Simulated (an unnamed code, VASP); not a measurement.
GaF: VASP beside the unnamed code

The input INCAR:

```
PREC = Accurate
ENCUT = 600
EDIFF = 1E-6
ISMEAR = -1
SIGMA = 0.05
LREAL = False
LASPH = True
NELM = 120
ALGO = Normal
ISIF = 2
LWAVE = False
LCHARG = False
GGA = PE
NBANDS = 17
GGA_COMPAT = False
```

Contents of KPOINTS:

```
regular mesh
0
Gamma
  9 9 7
```

Contents of POSCAR:

```
GaF
1.0
    2.8287068227      0.0000000000      0.0000000000
    0.0000000000      2.8287068227      0.0000000000
    0.0000000000      0.0000000000      3.8361874296
Ga F
1 1
Direct
    0.0000000000      0.0000000000      0.0000000000
    0.5000000000      0.5000000000      0.5000000000
```

The input input.yaml:

```yaml
crystal:
  lattice:
    - [2.8287068227, 0.0, 0.0]
    - [0.0, 2.8287068227, 0.0]
    - [0.0, 0.0, 3.8361874296]
  atoms:
    - { symbol: Ga, position: [0.0, 0.0, 0.0] }
    - { symbol: F, position: [0.5, 0.5, 0.5] }
kpoints:
  mp_grid: { grid: [9, 9, 7] }
scf:
  occupations: { method: fermi_dirac, width: 0.05 }
hamiltonian:
  xc: pbe
  pseudopotentials: { kind: all_electron, lapw: { basis_error: 0.0005 } }
output:
  forces: true
  stress: true
  eigenvalues: true
```

Change from the starting cell: volume scaled by 0.94.

Alike in both runs: task single point; functional PBE; k mesh 9 × 9 × 7; occupations fermi-dirac, width 0.05 eV; no spin polarisation.

```csv
,VASP,unnamed code
version,VASP 6.6.1,unnamed code
potentials or method,"VASP PAW PBE potentials, release 64 (Ga_d, F), cutoff 600 eV","all-electron LAPW, scalar-relativistic"
```

|  | VASP | unnamed code | unnamed code less VASP |
| --- | --- | --- | --- |
| gap on the k mesh at the Fermi level (eV) | 0.12 | 0.12 | -0.002 |
| least direct gap on the mesh (eV) | 1.61 | 1.61 | +0.001 |
| pressure (GPa) | -1.9 | -1.6 | +0.24 |
| traceless stress, the component that is largest in VASP (GPa) | -9.83 | -9.80 | +0.028 |

The unnamed code ran all-electron here, and VASP with PAW potentials.

Time and hardware:

- unnamed code: 18 s of wall time on 1 thread of an Intel Xeon at 2.5 GHz (Skylake/Cascade Lake), started by `dft run input.yaml --threads 1 --pin off --max-ram 3072MiB --backend cpu --events-out ev --progress --plain --runs-dir out`.

Each run was timed once on a host shared with other jobs, which can slow it. A run may also have computed things that aren't shown. The unnamed code was a development build.
